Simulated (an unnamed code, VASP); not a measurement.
# BaTiO3: VASP beside the unnamed code

Contents of POSCAR:

```
BaTiO3
1.0
    3.8342108356      0.0000000000      0.0000000000
    0.0000000000      3.8342108356      0.0000000000
    0.0000000000      0.0000000000      4.3136321454
Ba Ti O
1 1 3
Direct
    0.0000000000      0.0000000000      0.0000000000
    0.5000000000      0.5000000000      0.5000000000
    0.5000000000      0.5000000000      0.0000000000
    0.5000000000      0.0000000000      0.5000000000
    0.0000000000      0.5000000000      0.5000000000
```

INCAR.step1

```
SYSTEM = BaTiO3
PREC     = Accurate       ! precision mode
ENCUT    = 520            ! plane-wave cutoff, eV
ISMEAR   = 0              ! smearing method
SIGMA    = 0.05           ! smearing width, eV
LREAL    = .False.        ! projectors in reciprocal space
LASPH    = .True.         ! aspherical terms in the spheres
NELM     = 100            ! most SCF steps
NBANDS   = 28             ! bands
GGA      = PE             ! functional
ALGO     = Normal         ! electronic algorithm
EDIFF    = 1E-4           ! SCF threshold, eV
LWAVE    = .True.         ! write WAVECAR
LCHARG   = .False.        ! write CHGCAR
```

File INCAR.step2:

```
SYSTEM = BaTiO3
PREC     = Accurate       ! precision mode
ENCUT    = 520            ! plane-wave cutoff, eV
EDIFF    = 1E-7           ! SCF threshold, eV
ISMEAR   = 0              ! smearing method
SIGMA    = 0.05           ! smearing width, eV
LREAL    = .False.        ! projectors in reciprocal space
LASPH    = .True.         ! aspherical terms in the spheres
NELM     = 100            ! most SCF steps
ALGO     = Normal         ! electronic algorithm
ISIF     = 2              ! what is computed and relaxed
LWAVE    = .False.        ! write WAVECAR
LCHARG   = .True.         ! write CHGCAR
METAGGA  = R2SCAN         ! meta-GGA
LMIXTAU  = .True.       
LELF     = .True.         ! ELF
LVHAR    = .True.       
NBANDS   = 28             ! bands
ISTART   = 1
```

KPOINTS

```
regular mesh
0
Gamma
  8 8 8
  0 0 0
```

Input for the unnamed code:

```yaml
crystal:
  lattice:
    - [3.8342108356, 0.0, 0.0]
    - [0.0, 3.8342108356, 0.0]
    - [0.0, 0.0, 4.3136321454]
  atoms:
    - { symbol: Ba, position: [0.0, 0.0, 0.0] }
    - { symbol: Ti, position: [0.5, 0.5, 0.5] }
    - { symbol: O, position: [0.5, 0.5, 0.0] }
    - { symbol: O, position: [0.5, 0.0, 0.5] }
    - { symbol: O, position: [0.0, 0.5, 0.5] }
basis:
  ecutwfc: 500
kpoints:
  mp_grid: { grid: [8, 8, 8] }
hamiltonian:
  xc: r2scan
scf:
  occupations: { method: gaussian, width: 0.05 }
output:
  forces: true
  stress: true
  eigenvalues: true
```

Change from the starting cell: strain -0.040 along x and y, +0.080 along z, atoms carried along.

Alike in both runs: task single point; functional r2SCAN; k mesh 8 × 8 × 8; occupations gaussian, width 0.05 eV; no spin polarisation.

```csv
,VASP,unnamed code
version,VASP 6.6.1,unnamed code
potentials or method,"VASP PAW PBE potentials, release 64 (Ba_sv, Ti_sv, O)","scalar-relativistic, plane waves, PAW"
plane-wave cutoff (eV),520,500
valence electrons in the cell,40,40
```

|  | VASP | unnamed code | unnamed code less VASP |
| --- | --- | --- | --- |
| gap on the k mesh at the Fermi level (eV) | 1.94 | 1.96 | +0.012 |
| least direct gap on the mesh (eV) | 2.18 | 2.18 | 0.000 |
| pressure (GPa) | 6.5 | 4.4 | -2.14 |
| traceless stress, the component that is largest in VASP (GPa) | -15.48 | -14.81 | +0.667 |

VASP's potentials were made for PBE, not for r2SCAN.

Neither program's run includes spin-orbit coupling.

Cost of the runs:

|  | VASP | unnamed code |
| --- | --- | --- |
| wall time | not given | 8.3 s |
| run on | 1 core | 2 threads |
| processor | Intel Xeon 8259CL | Arm Neoverse V2 |
| launch command | `mpirun -np 1 vasp_std > vasp.out` | `dft run input.yaml --threads 2 --pin off --max-ram 5120MiB --backend cpu --events-out ev --progress --plain --runs-dir out` |

Each time is that of a single run on a shared host, so it is rough. A run may also have computed things that aren't shown. The unnamed code was a development build.
